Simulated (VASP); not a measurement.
Input of a VASP 6.6.1 run:

The input INCAR:

```
  PREC = Accurate
  ENCUT = 600
  EDIFF = 1E-6
  ISMEAR = 1
  SIGMA = 0.2
  LREAL = F
  LASPH = T
  NELM = 120
  ALGO = Normal
  ISIF = 2
  LWAVE = F
  LCHARG = F
  GGA = PE
  IVDW = 12
  NBANDS = 9
  GGA_COMPAT = F
```

File KPOINTS:

```
Automatic mesh
0
Gamma
  8 8 8
```

POSCAR

```
Mg
1.0
    3.5455289900      0.0000000000      0.0000000000
    0.0000000000      3.5455289900      0.0000000000
    0.0000000000      0.0000000000      3.5455289900
Mg
2
Direct
    0.0000000000      0.0000000000      0.0000000000
    0.5000000000      0.5000000000      0.5000000000
```

Potentials or basis: VASP PAW PBE potentials, release 64 (Mg).

The run is started by

```bash
$ cat potpaw_PBE.64/Mg/POTCAR > POTCAR
$ mpirun -np 1 vasp_std > vasp.out
```

Task: Predict the band gap on the k mesh.

Result: Zero (bands 2 and 3 overlap by 4.85 eV).

Task: Predict the dispersion energy per atom.

Result: -0.292 eV.

Task: What does it give for the pressure?

Result: -1.1 GPa.

Cost: the PBE+D3(BJ) single point behind this (2 atoms in its input) took 12 s (wall time) on one MPI rank of Intel Xeon 8259CL. The host was shared with other jobs.
